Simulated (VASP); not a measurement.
# NaCl (Fm-3m) in VASP: further runs

NaCl is run at these levels: PBE; tasks: single point, relaxation of cell and atoms.

Everything below comes from runs of VASP 6.6.1. Logs are shortened: lines on timing, memory, paths and dates and some standing lists are left out, and cuts for length are marked.

## (1) The cell of the first run

It takes space group Fm-3m (No. 225, cubic). Conventional cell: a = 6.034 Å, b = 6.034 Å, c = 6.034 Å, α = 90.00°, β = 90.00°, γ = 90.00°. Na (site symmetry m-3m) has 6 Cl at 3.02 Å within 4.0 Å. Cl (site symmetry m-3m) has 6 Na at 3.02 Å within 4.0 Å.

## (2) Single point, PBE

INCAR

```
PREC     = Accurate       # precision mode
ENCUT    = 500            # plane-wave cutoff, eV
EDIFF    = 1E-6           # SCF threshold, eV
ISMEAR   = 0              # smearing method
SIGMA    = 0.1            # smearing width, eV
LREAL    = F              # projectors in reciprocal space
LASPH    = T              # aspherical terms in the spheres
NELM     = 120            # most SCF steps
ALGO     = Normal         # electronic algorithm
ISIF     = 2              # what is computed and relaxed
LWAVE    = F              # write WAVECAR
LCHARG   = F              # write CHGCAR
GGA      = PE             # functional
NBANDS   = 14             # bands
GGA_COMPAT= F
```

KPOINTS

```
regular mesh
0
Gamma
  6 6 6
```

POSCAR

```
NaCl
1.0
    0.0000000000      3.0168016852      3.0168016852
    3.0168016852      0.0000000000      3.0168016852
    3.0168016852      3.0168016852      0.0000000000
Na Cl
1 1
Direct
    0.0000000000      0.0000000000      0.0000000000
    0.5000000000      0.5000000000      0.5000000000
```

Potentials or basis: VASP PAW PBE potentials, release 64 (Na_pv, Cl).

Started as:

```
cat potpaw_PBE.64/Na_pv/POTCAR potpaw_PBE.64/Cl/POTCAR > POTCAR
mpirun -np 1 vasp_std > vasp.out
```

OUTCAR:

```text
PREC = Accurate
   ENCUT = 500
   EDIFF = 1E-6
   ISMEAR = 0
   LREAL = F
   LASPH = T
   NELM = 120
   ISIF = 2
   GGA = PE

 ion  position               nearest neighbor table
   1  0.000  0.000  0.000-
   2  0.500  0.500  0.500-

  LATTYP: Found a face centered cubic cell.
 ALAT       =     6.0336033704

  Lattice vectors:

 A1 = (   0.0000000000,   3.0168016852,   3.0168016852)
 A2 = (   3.0168016852,   0.0000000000,   3.0168016852)
 A3 = (   3.0168016852,   3.0168016852,   0.0000000000)

Analysis of symmetry for initial positions (statically):
=====================================================================
 Subroutine PRICEL returns:
 Original cell was already a primitive cell.

 Routine SETGRP: Setting up the symmetry group for a
 face centered cubic supercell.

 Subroutine GETGRP returns: Found 48 space group operations
 (whereof 48 operations were pure point group operations)
 out of a pool of 48 trial point group operations.

The static configuration has the point symmetry O_h .

Analysis of symmetry for dynamics (positions and initial velocities):
=====================================================================
 Subroutine PRICEL returns:
 Original cell was already a primitive cell.

 Routine SETGRP: Setting up the symmetry group for a
 face centered cubic supercell.

 Subroutine GETGRP returns: Found 48 space group operations
 (whereof 48 operations were pure point group operations)
 out of a pool of 48 trial point group operations.

The dynamic configuration has the point symmetry O_h .

 Subroutine INISYM returns: Found 48 space group operations
 (whereof 48 operations are pure point group operations),
 and found     1 'primitive' translations

----------------------------------------------------------------------------------------

                                     Primitive cell

  volume of cell :      54.9124

  direct lattice vectors                    reciprocal lattice vectors
     0.000000000  3.016801685  3.016801685    -0.165738438  0.165738438  0.165738438
     3.016801685  0.000000000  3.016801685     0.165738438 -0.165738438  0.165738438
     3.016801685  3.016801685  0.000000000     0.165738438  0.165738438 -0.165738438

  length of vectors
     4.266401858  4.266401858  4.266401858     0.287067396  0.287067396  0.287067396

  position of ions in fractional coordinates (direct lattice)
     0.000000000  0.000000000  0.000000000
[... 77 lines left out ...]
   POTIM  = 0.5000    time-step for ionic-motion
   TEBEG  =    0.0;   TEEND  =   0.0 temperature during run
   PSTRESS=    0.0 pullay stress
   NELECT =      14.0000    total number of electrons
   NUPDOWN=      -1.0000    fix difference up-down
   EMIN   =  10.00;   EMAX   =-10.00  energy-range for DOS
   EFERMI =   0.00;   METHOD = LEGACY
   ISMEAR =     0;   SIGMA  =   0.10  broadening in eV -4-tet -1-fermi 0-gaus
   EFERMI_NEDOS =   21; number of points for ismear=-14 and -15
   IALGO  =     38    algorithm
   IMIX   =      4    mixing-type and parameters
     AMIX     =   0.40;   BMIX     =  1.00
     AMIX_MAG =   1.60;   BMIX_MAG =  1.00
  volume/ion in A,a.u.               =      27.46       185.28
  Fermi-wavevector in a.u.,A,eV,Ry     =   1.038072  1.961671 14.661545  1.077593
  Thomas-Fermi vector in A             =   2.172539
   LORBIT       =      0    0 simple, 1 ext, 2 COOP (PROOUT), +10 PAW based schemes
   GGA     = PE    functional components
   LHFCALC =     F    Hartree Fock is set to
   AEXX    =    0.0000 exact exchange contribution
   IVDW    =     0    specifies the selected vdW correction
   LEPSILON=     F    determine dielectric tensor
   LRPA    =     F    only Hartree local field effects (RPA)
 non-spin polarized calculation
 Gauss-broadening in eV      SIGMA  =   0.10
  energy-cutoff  :      500.00
  volume of cell :       54.91
 maximum number of plane-waves:      1411
   NGX = 15   NGY = 15   NGZ = 15

 number of electron      13.9999994 magnetization

 Free energy of the ion-electron system (eV)
  ---------------------------------------------------
  ext. energy  EPLUGINS =         0.00000000
  ---------------------------------------------------
  free energy    TOTEN  =        -6.69049866 eV

  energy without entropy =       -6.69049866  energy(sigma->0) =       -6.69049866

 E-fermi :  -1.2803     XC(G=0):  -7.3380

 val. band max:       -1.7419866119   @ k =   0.0000   0.0000   0.0000
 cond. band min:       2.6819731674   @ k =   0.0000   0.0000   0.0000
 fundamental gap:      4.4239597794
 Fermi energy:        -1.2802949529

 k-point     1 :       0.0000    0.0000    0.0000
  band No.  band energies     occupation
      1     -23.0271      2.00000
      2     -23.0271      2.00000
      3     -23.0271      2.00000
      4     -14.0276      2.00000
      5      -1.7420      2.00000
      6      -1.7420      2.00000
      7      -1.7420      2.00000
      8       2.6820      0.00000
      9       9.1026      0.00000
     10       9.1026      0.00000
     11       9.1026      0.00000
     12      11.0241      0.00000
     13      11.0241      0.00000
     14      12.3006      0.00000
[... 241 lines left out ...]
      1     -23.0339      2.00000
      2     -23.0316      2.00000
      3     -23.0308      2.00000
      4     -13.8093      2.00000
      5      -2.7645      2.00000
      6      -2.3845      2.00000
      7      -2.2453      2.00000
      8       5.8731      0.00000
      9       6.9074      0.00000
     10       7.8189      0.00000
     11       9.1945      0.00000
     12      11.8542      0.00000
     13      13.1492      0.00000
     14      13.3748      0.00000

------------------------ aborting loop because EDIFF is reached ----------------------------------------

  FORCE on cell =-STRESS in cart. coord.  units (eV):
  Direction    XX          YY          ZZ          XY          YZ          ZX
  --------------------------------------------------------------------------------------
  -------------------------------------------------------------------------------------
  Total       -0.9601651     -0.9601651     -0.9601651      0.0000000      0.0000000     -0.0000000
  in kB      -28.0147157    -28.0147157    -28.0147157      0.0000000      0.0000000     -0.0000000
  external PRESSURE =     -28.0147157 kB  Pullay stress =       0.0000000 kB

 VOLUME and BASIS-vectors are now :
 -----------------------------------------------------------------------------
  energy-cutoff  :      500.00
  volume of cell :       54.91
      direct lattice vectors                 reciprocal lattice vectors
     0.000000000  3.016801685  3.016801685    -0.165738438  0.165738438  0.165738438
     3.016801685  0.000000000  3.016801685     0.165738438 -0.165738438  0.165738438
     3.016801685  3.016801685  0.000000000     0.165738438  0.165738438 -0.165738438

 POSITION                                       TOTAL-FORCE (eV/Angst)
 -----------------------------------------------------------------------------------
      0.00000      0.00000      0.00000         0.000000     -0.000000      0.000000
      3.01680      3.01680      3.01680        -0.000000      0.000000     -0.000000
 -----------------------------------------------------------------------------------
    total drift:                                0.000000     -0.000000     -0.000000

  FREE ENERGIE OF THE ION-ELECTRON SYSTEM (eV)
  ---------------------------------------------------
  free  energy   TOTEN  =        -6.6904986619 eV

  energy  without entropy=       -6.6904986619  energy(sigma->0) =       -6.69049866
```

OSZICAR:

```text
N       E                     dE             d eps       ncg     rms          rms(c)
DAV:   1     0.944816508011E+02    0.94482E+02   -0.69344E+03   448   0.938E+02
DAV:   2     0.193551265047E+01   -0.92546E+02   -0.85053E+02   498   0.242E+02
DAV:   3    -0.679366498507E+01   -0.87292E+01   -0.86642E+01   586   0.704E+01
DAV:   4    -0.694515725698E+01   -0.15149E+00   -0.15144E+00   532   0.101E+01
DAV:   5    -0.694850614324E+01   -0.33489E-02   -0.33483E-02   574   0.155E+00    0.216E+00
DAV:   6    -0.669845222836E+01    0.25005E+00   -0.44484E-01   556   0.337E+00    0.158E+00
DAV:   7    -0.668321243647E+01    0.15240E-01   -0.89393E-02   564   0.156E+00    0.106E+00
DAV:   8    -0.669028815445E+01   -0.70757E-02   -0.12369E-02   502   0.878E-01    0.261E-01
DAV:   9    -0.669025373776E+01    0.34417E-04   -0.22311E-04   580   0.114E-01    0.180E-01
DAV:  10    -0.669051444490E+01   -0.26071E-03   -0.63941E-04   532   0.151E-01    0.868E-02
DAV:  11    -0.669049947432E+01    0.14971E-04   -0.21111E-05   568   0.350E-02    0.293E-02
DAV:  12    -0.669049866191E+01    0.81241E-06   -0.48948E-06   520   0.149E-02
   1 F= -.66904987E+01 E0= -.66904987E+01  d E =-.465069E-12
```

Run time: 8.8 s. Hardware: 1 thread of Intel Xeon Platinum 8488C (Sapphire Rapids), shared host; peak memory 0.17 GiB.

Results:

```
Free energy            : -6.6905 eV
Pressure               : -2.8 GPa
Band gap on the k mesh : 4.42 eV, direct
```

As with any semilocal functional, this PBE gap is likely too small.

## (3) Single point, PBE

This run uses another cell than the first one, of 23.11 Å³/atom, 0.842 times its volume.

INCAR

```
ALGO = Normal
EDIFF = 1E-6
ENCUT = 500
GGA = PE
GGA_COMPAT = F
ISIF = 2
ISMEAR = 0
LASPH = T
LCHARG = F
LREAL = F
LWAVE = F
NBANDS = 14
NELM = 120
PREC = Accurate
SIGMA = 0.02
```

KPOINTS

```
k-points
0
Gamma
  8 8 8
```

POSCAR

```
NaCl
1.0
    0.0000000000      2.8482449114      2.8482449114
    2.8482449114      0.0000000000      2.8482449114
    2.8482449114      2.8482449114      0.0000000000
Na Cl
1 1
Direct
    0.0000000000      0.0000000000      0.0000000000
    0.5000000000      0.5000000000      0.5000000000
```

Potentials or basis: VASP PAW PBE potentials, release 64 (Na_pv, Cl).

Started as:

```
cat potpaw_PBE.64/Na_pv/POTCAR potpaw_PBE.64/Cl/POTCAR > POTCAR
mpirun -np 1 vasp_std > vasp.out
```

Run time: 17 s. Hardware: 1 thread of Intel Xeon Platinum 8488C (Sapphire Rapids), shared host; peak memory 0.16 GiB.

The run converged. Its results:

| Property | Result |
| --- | --- |
| Free energy | -6.7777 eV |
| Pressure | -0.1 GPa |
| Band gap on the k mesh | 4.99 eV, direct |

Levels at points of the mesh, in eV from the valence-band top:
```
           k point  band 3  band 4  band 5  band 6  band 7  band 8  band 9  band 10  band 11  band 12
(0.00, 0.00, 0.00)  -20.88  -12.59    0.00    0.00    0.00    4.99   11.09    11.09    11.09    13.21
(0.50, 0.00, 0.00)  -20.88  -12.29   -1.84   -0.25   -0.25    7.22   10.38    10.90    10.90    14.79
(0.50, 0.50, 0.00)  -20.89  -12.24   -1.58   -0.57   -0.57    7.45    8.10    11.11    14.51    14.51
```

## (4) Relaxation of cell and atoms, PBE

This run uses another cell than the first one, of 23.11 Å³/atom, 0.842 times its volume.

INCAR

```
ALGO = Normal
EDIFF = 1E-7
EDIFFG = -0.01
ENCUT = 500
GGA = PE
GGA_COMPAT = False
IBRION = 2
ISIF = 3
ISMEAR = 0
LASPH = True
LCHARG = False
LREAL = False
LWAVE = False
NELM = 120
NELMIN = 4
NSW = 80
PREC = Accurate
SIGMA = 0.02
```

KPOINTS is that of step 3.

POSCAR is that of step 3.

Started as:

```
cat potpaw_PBE.64/Na_pv/POTCAR potpaw_PBE.64/Cl/POTCAR > POTCAR
mpirun -np 1 vasp_std > vasp.out
```

Wall time 12 s (1 thread of Intel Xeon Platinum 8488C (Sapphire Rapids), shared host); peak memory 0.16 GiB.

It converged, with:

| Quantity | Value |
| --- | --- |
| Free energy | -6.7777 eV |
| Pressure after relaxing | -0.1 GPa |
| Band gap on the k mesh | 4.99 eV, direct |

Final structure:
```xyz
2
Lattice="0.0000 2.8482 2.8482 2.8482 0.0000 2.8482 2.8482 2.8482 0.0000" Properties=species:S:1:pos:R:3 pbc="T T T"
Na    0.0000    0.0000    0.0000
Cl    2.8482    2.8482    2.8482
```

Levels at points of the mesh, in eV from the valence-band top:
```tsv
k point	band 4	band 5	band 6	band 7	band 8	band 9	band 10	band 11
(0.00, 0.00, 0.00)	-12.59	0.00	0.00	0.00	4.99	11.09	11.09	11.09
(0.50, 0.00, 0.00)	-12.29	-1.84	-0.25	-0.25	7.22	10.38	10.90	10.90
(0.50, 0.50, 0.00)	-12.24	-1.58	-0.57	-0.57	7.45	8.10	11.11	14.51
```

Caveat: the relaxation stopped at its first step, so nothing moved. A k mesh can miss the band edges.

## (5) Summary

```tsv
task	cell	k mesh	smearing	gap on the mesh (eV)	pressure (GPa)
single point	a = 4.266 Å, angles 60.0°, 2 atoms	6 × 6 × 6	gaussian 0.1 eV	4.42	-2.8
single point	a = 4.028 Å, angles 60.0°, 2 atoms	8 × 8 × 8	gaussian 0.02 eV	4.99	-0.1
relaxation of cell and atoms	relaxed from a = 4.028 Å, angles 60.0°, 2 atoms	8 × 8 × 8	gaussian 0.02 eV	4.99	-0.1
```

Alike in all rows: level PBE; potentials or basis VASP PAW PBE potentials, release 64 (Na_pv, Cl); no spin polarisation; cutoff (eV) 500.

Caveats: the relaxation stopped at its first step, so nothing moved (some runs).

Total energies depend on the potentials used, so only differences within one code and one set of settings carry meaning.
